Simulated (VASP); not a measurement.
A run of VASP 6.6.1 is set up as follows.

INCAR

```
SYSTEM = Mn2PdCl
ALGO = Normal
EDIFF = 1E-7
EDIFFG = -0.04
ENCUT = 500
GGA = PE
GGA_COMPAT = .FALSE.
IBRION = 2
ISIF = 3
ISMEAR = 0
ISPIN = 2
LASPH = .TRUE.
LCHARG = .FALSE.
LMAXMIX = 4
LORBIT = 11
LREAL = .FALSE.
LWAVE = .FALSE.
MAGMOM = -4 4 0 0
NELM = 200
NELMIN = 4
NSW = 90
PREC = Accurate
SIGMA = 0.1
```

File KPOINTS:

```
k-points
0
G
  6 6 4
  0 0 0
```

POSCAR

```
Mn2PdCl
1.0
    2.9935839000      0.0000000000      0.0000000000
    0.0000000000      2.9935839000      0.0000000000
    0.0000000000      0.0000000000      6.6749496900
Mn Pd Cl
2 1 1
Direct
    0.0000000000      0.0000000000      0.7228378100
    0.0000000000      0.0000000000      0.2771621900
    0.5000000000      0.5000000000      0.0000000000
    0.5000000000      0.5000000000      0.5000000000
```

Potentials or basis: VASP PAW PBE potentials, release 64 (Mn_pv, Pd, Cl).

The run is started by

```console
$ cat potpaw_PBE.64/Mn_pv/POTCAR potpaw_PBE.64/Pd/POTCAR potpaw_PBE.64/Cl/POTCAR > POTCAR
$ mpirun -np 1 vasp_std > vasp.out
```

Q: Predict the net moment.

A: 0.00 μB per cell.

Q: Estimate the relaxed volume.

A: 17.26 Å³/atom.

Q: Predict the relaxed cell.

A: a = 3.174 Å, b = 3.174 Å, c = 6.857 Å, α = 90.00°, β = 90.00°, γ = 90.00°.

Q: Estimate the space group after relaxing (to 0.1 Å).

A: P4/mmm (No. 123).

Step by step:
| step | energy change (eV) | largest force (eV/Å) | pressure (GPa) | volume (Å³) |
| --- | --- | --- | --- | --- |
| 1 | 0.0000 | 1.2952 | 2.37 | 59.82 |
| 2 | -0.1904 | 1.1411 | 1.18 | 61.75 |
| 3 | -0.5420 | 0.6670 | -1.66 | 67.72 |
| 4 | -0.5701 | 0.3425 | -2.70 | 70.29 |
| 5 | -0.5992 | 0.4004 | 3.28 | 66.86 |
| 6 | -0.6182 | 0.0868 | 0.75 | 68.13 |
| 7 | -0.6630 | 0.0020 | 0.30 | 68.62 |
| 8 | -0.6793 | 0.0941 | -0.06 | 69.05 |
| 9 | -0.6794 | 0.0877 | -0.03 | 69.01 |
| 10 | -0.6794 | 0.0899 | -0.01 | 69.02 |
| 11 | -0.6805 | 0.0298 | 0.18 | 69.06 |

Caveat: the volume moved by over 15 % at a fixed basis, so the end points are rough.

Run time: the PBE cell relaxation behind this (4 atoms in its input) needed 17 min on one MPI rank of Intel Xeon 8259CL. The host was shared, so the time is rough.
